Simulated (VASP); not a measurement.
# Mo (Fd-3m) in VASP: notebook, part 2 of 2

VASP 6.6.1. Earlier steps stand in the parts before.

### 4 Electric field gradients, PBE (24.16 Å³/atom)

This run uses another cell than the first one, of 24.16 Å³/atom.

The input, INCAR:

```
SYSTEM = Mo
  PREC = Accurate
  ENCUT = 400
  EDIFF = 1E-8
  ISMEAR = -1
  SIGMA = 0.05
  LREAL = .FALSE.
  LASPH = .TRUE.
  NELM = 120
  ALGO = Normal
  ISIF = 2
  LWAVE = .FALSE.
  LCHARG = .FALSE.
  GGA = PE
  LEFG = .TRUE.
  NBANDS = 21
  GGA_COMPAT = .FALSE.
```

The input, KPOINTS:

```
Automatic mesh
0
G
  11 11 11
  0 0 0
```

The input, POSCAR:

```
Mo
1.0
    0.0000000000      2.8907199721      2.8907199721
    2.8907199721      0.0000000000      2.8907199721
    2.8907199721      2.8907199721      0.0000000000
Mo
2
Direct
    0.0000000000      0.0000000000      0.0000000000
    0.2500000000      0.2500000000      0.2500000000
```

Potentials or basis: VASP PAW PBE potentials, release 64 (Mo_sv).

Started as:

```console
$ cat potpaw_PBE.64/Mo_sv/POTCAR > POTCAR
$ mpirun -np 1 vasp_std > vasp.out
```

OUTCAR:

```text
SYSTEM = Mo
   PREC = Accurate
   ENCUT = 400
   EDIFF = 1E-8
   ISMEAR = -1
   LREAL = .FALSE.
   LASPH = .TRUE.
   NELM = 120
   ISIF = 2
   GGA = PE

 ion  position               nearest neighbor table
   1  0.000  0.000  0.000-   2 2.50   2 2.50   2 2.50   2 2.50
   2  0.250  0.250  0.250-   1 2.50   1 2.50   1 2.50   1 2.50

  LATTYP: Found a face centered cubic cell.
 ALAT       =     5.7814399442

  Lattice vectors:

 A1 = (   0.0000000000,   2.8907199721,   2.8907199721)
 A2 = (   2.8907199721,   0.0000000000,   2.8907199721)
 A3 = (   2.8907199721,   2.8907199721,   0.0000000000)

Analysis of symmetry for initial positions (statically):
=====================================================================
 Subroutine PRICEL returns:
 Original cell was already a primitive cell.

 Routine SETGRP: Setting up the symmetry group for a
 face centered cubic supercell.

 Subroutine GETGRP returns: Found 48 space group operations
 (whereof 24 operations were pure point group operations)
 out of a pool of 48 trial point group operations.

The static configuration has the point symmetry T_d .
 The point group associated with its full space group is O_h .

Analysis of symmetry for dynamics (positions and initial velocities):
=====================================================================
 Subroutine PRICEL returns:
 Original cell was already a primitive cell.

 Routine SETGRP: Setting up the symmetry group for a
 face centered cubic supercell.

 Subroutine GETGRP returns: Found 48 space group operations
 (whereof 24 operations were pure point group operations)
 out of a pool of 48 trial point group operations.

The dynamic configuration has the point symmetry T_d .
 The point group associated with its full space group is O_h .

 Subroutine INISYM returns: Found 48 space group operations
 (whereof 24 operations are pure point group operations),
 and found     1 'primitive' translations

----------------------------------------------------------------------------------------

                                     Primitive cell

  volume of cell :      48.3112

  direct lattice vectors                    reciprocal lattice vectors
     0.000000000  2.890719972  2.890719972    -0.172967290  0.172967290  0.172967290
     2.890719972  0.000000000  2.890719972     0.172967290 -0.172967290  0.172967290
     2.890719972  2.890719972  0.000000000     0.172967290  0.172967290 -0.172967290

  length of vectors
     4.088095390  4.088095390  4.088095390     0.299588134  0.299588134  0.299588134

  position of ions in fractional coordinates (direct lattice)
     0.000000000  0.000000000  0.000000000
     0.250000000  0.250000000  0.250000000

  ion indices of the primitive-cell ions
   primitive index   ion index
                 1           1
                 2           2

----------------------------------------------------------------------------------------
[... 73 lines left out ...]
   NSW    =      0    number of steps for IOM
   IBRION =     -1    ionic relax: 0-MD 1-quasi-New 2-CG
   NFREE  =      0    steps in history (QN), initial steepest desc. (CG)
   ISIF   =      2    stress and relaxation
   ISYM   =      2    0-nonsym 1-usesym 2-fastsym
   POTIM  = 0.5000    time-step for ionic-motion
   TEBEG  =    0.0;   TEEND  =   0.0 temperature during run
   PSTRESS=    0.0 pullay stress
   NELECT =      28.0000    total number of electrons
   NUPDOWN=      -1.0000    fix difference up-down
   EMIN   =  10.00;   EMAX   =-10.00  energy-range for DOS
   EFERMI =   0.00;   METHOD = LEGACY
   ISMEAR =    -1;   SIGMA  =   0.05  broadening in eV -4-tet -1-fermi 0-gaus
   EFERMI_NEDOS =   21; number of points for ismear=-14 and -15
   IALGO  =     38    algorithm
   IMIX   =      4    mixing-type and parameters
     AMIX     =   0.40;   BMIX     =  1.00
     AMIX_MAG =   1.60;   BMIX_MAG =  1.00
  volume/ion in A,a.u.               =      24.16       163.01
  Fermi-wavevector in a.u.,A,eV,Ry     =   1.364933  2.579350 25.348244  1.863043
  Thomas-Fermi vector in A             =   2.491206
   LORBIT       =      0    0 simple, 1 ext, 2 COOP (PROOUT), +10 PAW based schemes
   GGA     = PE    functional components
   LHFCALC =     F    Hartree Fock is set to
   AEXX    =    0.0000 exact exchange contribution
   IVDW    =     0    specifies the selected vdW correction
   LEPSILON=     F    determine dielectric tensor
   LRPA    =     F    only Hartree local field effects (RPA)
 non-spin polarized calculation
  energy-cutoff  :      400.00
  volume of cell :       48.31
 maximum number of plane-waves:       903
   NGX = 13   NGY = 13   NGZ = 13

 number of electron      28.0000005 magnetization

 Free energy of the ion-electron system (eV)
  ---------------------------------------------------
  ext. energy  EPLUGINS =         0.00000000
  ---------------------------------------------------
  free energy    TOTEN  =       -17.39283568 eV

  energy without entropy =      -17.36876518  energy(sigma->0) =      -17.38080043

 E-fermi :   6.3534     XC(G=0): -10.6116

 val. band max:        6.3448804623   @ k =  -0.1818   0.2727   0.0909
 cond. band min:       6.3562782424   @ k =  -0.2727   0.2727   0.0000
 fundamental gap:      0.0113977801
 Fermi energy:         6.3534274699

 k-point     1 :       0.0000    0.0000    0.0000
  band No.  band energies     occupation
      1     -54.0664      2.00000
      2     -53.4929      2.00000
      3     -28.4347      2.00000
      4     -28.4347      2.00000
      5     -28.4347      2.00000
      6     -27.4604      2.00000
[... 565 lines left out ...]
     20      14.5822      0.00000
     21      14.8037      0.00000

 [... further k-points ...]

------------------------ aborting loop because EDIFF is reached ----------------------------------------

  FORCE on cell =-STRESS in cart. coord.  units (eV):
  Direction    XX          YY          ZZ          XY          YZ          ZX
  --------------------------------------------------------------------------------------
  -------------------------------------------------------------------------------------
  Total       -1.5246626     -1.5246626     -1.5246626      0.0000000      0.0000000     -0.0000000
  in kB      -50.5633986    -50.5633986    -50.5633986      0.0000000      0.0000000     -0.0000000
  external PRESSURE =     -50.5633986 kB  Pullay stress =       0.0000000 kB

 VOLUME and BASIS-vectors are now :
 -----------------------------------------------------------------------------
  energy-cutoff  :      400.00
  volume of cell :       48.31
      direct lattice vectors                 reciprocal lattice vectors
     0.000000000  2.890719972  2.890719972    -0.172967290  0.172967290  0.172967290
     2.890719972  0.000000000  2.890719972     0.172967290 -0.172967290  0.172967290
     2.890719972  2.890719972  0.000000000     0.172967290  0.172967290 -0.172967290

 POSITION                                       TOTAL-FORCE (eV/Angst)
 -----------------------------------------------------------------------------------
      0.00000      0.00000      0.00000        -0.000000     -0.000000     -0.000000
      1.44536      1.44536      1.44536         0.000000      0.000000      0.000000
 -----------------------------------------------------------------------------------
    total drift:                                0.000000      0.000000      0.000000

  FREE ENERGIE OF THE ION-ELECTRON SYSTEM (eV)
  ---------------------------------------------------
  free  energy   TOTEN  =       -17.3928356841 eV

  energy  without entropy=      -17.3687651764  energy(sigma->0) =      -17.38080043

 Electric field gradients (V/A^2)
---------------------------------------------------------------------
 ion       V_xx      V_yy      V_zz      V_xy      V_xz      V_yz
---------------------------------------------------------------------
   1       0.000    -0.000    -0.000     0.001     0.001     0.001
   2       0.000    -0.000    -0.000     0.001     0.001     0.001
---------------------------------------------------------------------

 Electric field gradients after diagonalization (V/A^2)
 (convention: |V_zz| > |V_xx| > |V_yy|)
----------------------------------------------------------------------
 ion       V_xx      V_yy      V_zz     asymmetry (V_yy - V_xx)/ V_zz
----------------------------------------------------------------------
   1      -0.001    -0.001     0.002       0.000
   2      -0.001    -0.001     0.002       0.000
----------------------------------------------------------------------

           NMR quadrupolar parameters

 Cq : quadrupolar parameter    Cq=e*Q*V_zz/h
 eta: asymmetry parameters     (V_yy - V_xx)/ V_zz
 Q  : nuclear electric quadrupole moment in mb (millibarn)
----------------------------------------------------------------------
 ion       Cq(MHz)       eta       Q (mb)
----------------------------------------------------------------------
   1       0.000       0.000       1.000
   2       0.000       0.000       1.000
----------------------------------------------------------------------
```

stdout:

```text
POSCAR found type information on POSCAR Mo
 POSCAR found :  1 types and       2 ions
 scaLAPACK will be used
 LDA part: xc-table for (Slater+PW92), standard interpolation
 POSCAR, INCAR and KPOINTS ok, starting setup
 FFT: planning ... GRIDC
 FFT: planning ... GRID_SOFT
 FFT: planning ... GRID
 WAVECAR not read
 entering main loop
ion   1

ion   2
```

Run time: 25 s. Hardware: 1 thread of Intel Xeon 8481C, shared host; peak memory 0.17 GiB.

Results:

* Free energy: -17.3928 eV
* Pressure: -5.1 GPa
* Band gap on the k mesh: zero (bands 14 and 15 overlap by 0.47 eV)
* Largest electric field gradient by atom: under 0.05 V/Å² on every atom

Caveat: the cell stands under tension.

### 5 Electric field gradients, PBE, collinear spin, zero start

This run uses another cell than the first one, of 24.16 Å³/atom.

The input, INCAR:

```
ALGO = Normal
EDIFF = 1E-8
ENCUT = 400
GGA = PE
GGA_COMPAT = F
ISIF = 2
ISMEAR = -1
ISPIN = 2
LASPH = T
LCHARG = F
LEFG = T
LMAXMIX = 4
LORBIT = 11
LREAL = F
LWAVE = F
MAGMOM = 0 0
NBANDS = 25
NELM = 200
PREC = Accurate
SIGMA = 0.05
```

The input, KPOINTS:

```
k-points
0
Gamma
  11 11 11
```

POSCAR is that of step 4.

Potentials or basis: VASP PAW PBE potentials, release 64 (Mo_sv).

Started as:

```console
$ cat potpaw_PBE.64/Mo_sv/POTCAR > POTCAR
$ mpirun -np 1 vasp_std > vasp.out
```

OUTCAR:

```text
EDIFF = 1E-8
   ENCUT = 400
   GGA = PE
   ISIF = 2
   ISMEAR = -1
   ISPIN = 2
   LASPH = T
   LORBIT = 11
   LREAL = F
   NELM = 200
   PREC = Accurate

 ion  position               nearest neighbor table
   1  0.000  0.000  0.000-   2 2.50   2 2.50   2 2.50   2 2.50
   2  0.250  0.250  0.250-   1 2.50   1 2.50   1 2.50   1 2.50

  LATTYP: Found a face centered cubic cell.
 ALAT       =     5.7814399442

  Lattice vectors:

 A1 = (   0.0000000000,   2.8907199721,   2.8907199721)
 A2 = (   2.8907199721,   0.0000000000,   2.8907199721)
 A3 = (   2.8907199721,   2.8907199721,   0.0000000000)

Analysis of symmetry for initial positions (statically):
=====================================================================
 Subroutine PRICEL returns:
 Original cell was already a primitive cell.

 Routine SETGRP: Setting up the symmetry group for a
 face centered cubic supercell.

 Subroutine GETGRP returns: Found 48 space group operations
 (whereof 24 operations were pure point group operations)
 out of a pool of 48 trial point group operations.

The static configuration has the point symmetry T_d .
 The point group associated with its full space group is O_h .

Analysis of symmetry for dynamics (positions and initial velocities):
=====================================================================
 Subroutine PRICEL returns:
 Original cell was already a primitive cell.

 Routine SETGRP: Setting up the symmetry group for a
 face centered cubic supercell.

 Subroutine GETGRP returns: Found 48 space group operations
 (whereof 24 operations were pure point group operations)
 out of a pool of 48 trial point group operations.

The dynamic configuration has the point symmetry T_d .
 The point group associated with its full space group is O_h .

Analysis of structural, dynamic, and magnetic symmetry:
=====================================================================
 Subroutine PRICEL returns:
 Original cell was already a primitive cell.

 Routine SETGRP: Setting up the symmetry group for a
 face centered cubic supercell.

 Subroutine GETGRP returns: Found 48 space group operations
 (whereof 24 operations were pure point group operations)
 out of a pool of 48 trial point group operations.

The overall configuration has the point symmetry T_d .
 The point group associated with its full space group is O_h .

 Subroutine INISYM returns: Found 48 space group operations
 (whereof 24 operations are pure point group operations),
 and found     1 'primitive' translations

----------------------------------------------------------------------------------------

                                     Primitive cell

  volume of cell :      48.3112

  direct lattice vectors                    reciprocal lattice vectors
     0.000000000  2.890719972  2.890719972    -0.172967290  0.172967290  0.172967290
     2.890719972  0.000000000  2.890719972     0.172967290 -0.172967290  0.172967290
     2.890719972  2.890719972  0.000000000     0.172967290  0.172967290 -0.172967290
[... 113 lines left out ...]
   LEPSILON=     F    determine dielectric tensor
   LRPA    =     F    only Hartree local field effects (RPA)
 spin polarized calculation
  energy-cutoff  :      400.00
  volume of cell :       48.31
 maximum number of plane-waves:       903
   NGX = 13   NGY = 13   NGZ = 13

 number of electron      28.0000005 magnetization       0.0000191

 number of electron      28.0000005 magnetization      -0.0000000

 Free energy of the ion-electron system (eV)
  ---------------------------------------------------
  ext. energy  EPLUGINS =         0.00000000
  ---------------------------------------------------
  free energy    TOTEN  =       -17.39283568 eV

  energy without entropy =      -17.36876506  energy(sigma->0) =      -17.38080037

 E-fermi :   6.3534     XC(G=0): -10.6116

 val. band max:        6.3448929116   @ k =  -0.1818   0.2727   0.0909
 cond. band min:       6.3562937492   @ k =  -0.2727   0.2727   0.0000
 fundamental gap:      0.0114008376
 Fermi energy:         6.3534407387

 spin component 1

 k-point     1 :       0.0000    0.0000    0.0000
  band No.  band energies     occupation
      1     -54.0664      1.00000
      2     -53.4929      1.00000
      3     -28.4347      1.00000
      4     -28.4347      1.00000
      5     -28.4347      1.00000
      6     -27.4604      1.00000
[... 661 lines left out ...]
     24      18.9412      0.00000
     25      19.3656      0.00000

 [... further k-points ...]

 spin component 2

 k-point     1 :       0.0000    0.0000    0.0000
  band No.  band energies     occupation
      1     -54.0664      1.00000
      2     -53.4929      1.00000
      3     -28.4347      1.00000
      4     -28.4347      1.00000
      5     -28.4347      1.00000
      6     -27.4604      1.00000
[... 661 lines left out ...]
     24      18.9412      0.00000
     25      19.3656      0.00000

 [... further k-points ...]

------------------------ aborting loop because EDIFF is reached ----------------------------------------

  FORCE on cell =-STRESS in cart. coord.  units (eV):
  Direction    XX          YY          ZZ          XY          YZ          ZX
  --------------------------------------------------------------------------------------
  -------------------------------------------------------------------------------------
  Total       -1.5247391     -1.5247391     -1.5247391      0.0000000      0.0000000      0.0000000
  in kB      -50.5659377    -50.5659377    -50.5659377      0.0000000      0.0000000      0.0000000
  external PRESSURE =     -50.5659377 kB  Pullay stress =       0.0000000 kB

 VOLUME and BASIS-vectors are now :
 -----------------------------------------------------------------------------
  energy-cutoff  :      400.00
  volume of cell :       48.31
      direct lattice vectors                 reciprocal lattice vectors
     0.000000000  2.890719972  2.890719972    -0.172967290  0.172967290  0.172967290
     2.890719972  0.000000000  2.890719972     0.172967290 -0.172967290  0.172967290
     2.890719972  2.890719972  0.000000000     0.172967290  0.172967290 -0.172967290

 POSITION                                       TOTAL-FORCE (eV/Angst)
 -----------------------------------------------------------------------------------
      0.00000      0.00000      0.00000        -0.000000      0.000000      0.000000
      1.44536      1.44536      1.44536         0.000000     -0.000000     -0.000000
 -----------------------------------------------------------------------------------
    total drift:                                0.000000      0.000000      0.000000

  FREE ENERGIE OF THE ION-ELECTRON SYSTEM (eV)
  ---------------------------------------------------
  free  energy   TOTEN  =       -17.3928356797 eV

  energy  without entropy=      -17.3687650557  energy(sigma->0) =      -17.38080037

 Electric field gradients (V/A^2)
---------------------------------------------------------------------
 ion       V_xx      V_yy      V_zz      V_xy      V_xz      V_yz
---------------------------------------------------------------------
   1       0.000     0.000     0.000     0.001     0.001     0.001
   2       0.000     0.000     0.000     0.001     0.001     0.001
---------------------------------------------------------------------

 Electric field gradients after diagonalization (V/A^2)
 (convention: |V_zz| > |V_xx| > |V_yy|)
----------------------------------------------------------------------
 ion       V_xx      V_yy      V_zz     asymmetry (V_yy - V_xx)/ V_zz
----------------------------------------------------------------------
   1      -0.001    -0.001     0.002       0.000
   2      -0.001    -0.001     0.002       0.000
----------------------------------------------------------------------

           NMR quadrupolar parameters

 Cq : quadrupolar parameter    Cq=e*Q*V_zz/h
 eta: asymmetry parameters     (V_yy - V_xx)/ V_zz
 Q  : nuclear electric quadrupole moment in mb (millibarn)
----------------------------------------------------------------------
 ion       Cq(MHz)       eta       Q (mb)
----------------------------------------------------------------------
   1       0.000       0.000       1.000
   2       0.000       0.000       1.000
----------------------------------------------------------------------

 total charge

# of ion       s       p       d       tot
------------------------------------------
    1        2.435   6.048   4.175  12.658
    2        2.435   6.048   4.175  12.658
--------------------------------------------------
tot          4.870  12.095   8.351  25.316

 magnetization (x)

# of ion       s       p       d       tot
------------------------------------------
    1       -0.000  -0.000  -0.000  -0.000
    2       -0.000  -0.000  -0.000  -0.000
--------------------------------------------------
tot         -0.000  -0.000  -0.000  -0.000
```

It took 99 s on 1 thread of Intel Xeon 8481C, shared host; peak memory 0.21 GiB.

Results:

```
Free energy                                           : -17.3928 eV
Pressure                                              : -5.1 GPa
Band gap on the k mesh                                : zero (filled and empty bands overlap)
Net moment                                            : 0.00 μB per cell
Largest electric field gradient by atom               : under 0.05 V/Å² on every atom
Valence electrons inside the program's atomic spheres : Mo 12.66
```

Caveat: the cell stands under tension.

### 6 Overview

```tsv
spin	cell	gap on the mesh (eV)	pressure (GPa)
off	a = 3.988 Å, angles 60.0°, 2 atoms	none	2.6
off	a = 4.055 Å, angles 60.0°, 2 atoms	none	-2.8
off	a = 4.088 Å, angles 60.0°, 2 atoms	none	-5.1
collinear, zero start	a = 4.088 Å, angles 60.0°, 2 atoms	none	-5.1
```

Alike in all rows: task electric field gradients; level PBE; potentials or basis VASP PAW PBE potentials, release 64 (Mo_sv); k mesh 11 × 11 × 11; cutoff (eV) 400; smearing fermi-dirac 0.05 eV.

Caveats: the cell stands under tension (at least some runs).

Absolute energies hang on the potentials; compare differences alone.
